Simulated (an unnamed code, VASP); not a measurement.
# One calculation of Ta2H, two programs

Contents of INCAR:

```
SYSTEM = Ta2H
PREC = Accurate ; ENCUT = 520
EDIFF = 1E-6 ; ISMEAR = 1
SIGMA = 0.05 ; LREAL = .FALSE.
LASPH = .TRUE. ; NELM = 60
ALGO = Normal ; ISIF = 2
LWAVE = .FALSE. ; LCHARG = .FALSE.
GGA = CA ; NBANDS = 18
```

The input KPOINTS:

```
regular mesh
0
G
  10 10 10
  0 0 0
```

The input POSCAR:

```
Ta2H
1.0
    3.3724355200      0.0000000000      0.0000000000
    0.0000000000      3.3724355200      0.0000000000
    0.0000000000      0.0000000000      3.4101116400
Ta H
2 1
Direct
    0.5000000000      0.0000000000      0.7413226200
    0.0000000000      0.5000000000      0.2586773800
    0.0000000000      0.0000000000      0.0000000000
```

Input for the unnamed code:

```yaml
crystal:
  lattice:
    - [3.37243552, 0.0, 0.0]
    - [0.0, 3.37243552, 0.0]
    - [0.0, 0.0, 3.41011164]
  atoms:
    - { symbol: Ta, position: [0.5, 0.0, 0.74132262] }
    - { symbol: Ta, position: [0.0, 0.5, 0.25867738] }
    - { symbol: H, position: [0.0, 0.0, 0.0] }
kpoints:
  mp_grid:
    grid: [10, 10, 10]
hamiltonian:
  xc: lda
scf:
  occupations:
    method: cold
    width: 0.05
output:
  forces: true
  stress: true
```

Alike in both runs: task single point; functional LDA; k mesh 10 × 10 × 10; no spin polarisation.

```csv
,VASP,unnamed code
version,VASP 6.6.1,unnamed code
potentials or method,"VASP PAW LDA potentials, release 64 (Ta_pv, H), cutoff 520 eV","plane waves, PAW"
occupations,"methfessel-paxton of order 1, width 0.05 eV","cold, width 0.05 eV"
valence electrons in the cell,23,27
```

```csv
,VASP,unnamed code,unnamed code less VASP
pressure (GPa),-8.3,-9.0,-0.66
"traceless stress, the component that is largest in VASP (GPa)",0.00,0.19,+0.193
rms of the force components (eV/Å),0.026,0.023,-0.0033
```

LDA's correlation is that of Perdew and Zunger in VASP and of Perdew and Wang (1992) in the unnamed code. Atom by atom the forces differ by 0.003 eV/Å (rms over components). VASP's potentials hold 23 valence electrons a cell and the unnamed code's 27, so a difference there can come from the potentials and not from the codes.

Neither program's run includes spin-orbit coupling.
